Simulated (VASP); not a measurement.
Runs of VASP 6.6.1 on CaO. The structure is that of space group Fm-3m (No. 225), or close to it. The cells are those of the table. 

```tsv
task	level	potentials or basis	cell	k mesh	cutoff (eV)	smearing	grid for exact exchange (PRECFOCK)	share of exact exchange	screening parameter	gap on the mesh (eV)	pressure (GPa)
dielectric tensor	PBE	VASP PAW PBE potentials, release 64 (Ca_sv, O)	a = 3.391 Å, angles 60.0°, 2 atoms	8 × 8 × 8	520	gaussian 0.01 eV	-	-	-	(a)	-
single point	r2SCAN	VASP PAW PBE potentials, release 64 (Ca_sv, O_h)	a = 3.391 Å, angles 60.0°, 2 atoms	8 × 8 × 8	1480	fermi-dirac 0.02 eV	-	-	-	4.19	1.0
single point	HSE06	VASP PAW PBE potentials, release 64 (Ca_sv, O)	a = 3.391 Å, angles 60.0°, 2 atoms	6 × 6 × 6	520	gaussian 0.01 eV	Normal	0.25	0.2079 1/Å	5.29	1.0
relaxation of cell and atoms	r2SCAN	VASP PAW PBE potentials, release 64 (Ca_sv, O)	relaxed from a = 3.416 Å, angles 60.0°, 2 atoms	8 × 8 × 8	600	fermi-dirac 0.02 eV	-	-	-	4.19	0.0
dielectric tensor	r2SCAN	VASP PAW PBE potentials, release 64 (Ca_sv, O)	a = 3.391 Å, angles 60.0°, 2 atoms	8 × 8 × 8	520	gaussian 0.01 eV	-	-	-	4.19	-
```

Alike in all rows: no spin polarisation.

**Question.** Estimate the missing entries.

**Answer.** (a) 3.63.

Caveats: the PAW data sets were made with another functional, which shifts forces and pressure a little (at least some runs).

A k mesh can miss the band edges.

Timing: 4 of the runs behind this (VASP; inputs of 2 atoms) took 1.9 to 15 min of wall time each, on one MPI rank of AMD EPYC 9R45 (Zen 5) or Intel Xeon 6975P-C (Granite Rapids). For example: r2SCAN cell relaxation, 1.9 min; r2SCAN single point, 2.4 min; HSE06 single point, 15 min. Launch command: `mpirun -np 1 vasp_std > vasp.out`. The times give a sense of scale, and aren't a controlled comparison. The hosts were shared, so the times are rough.
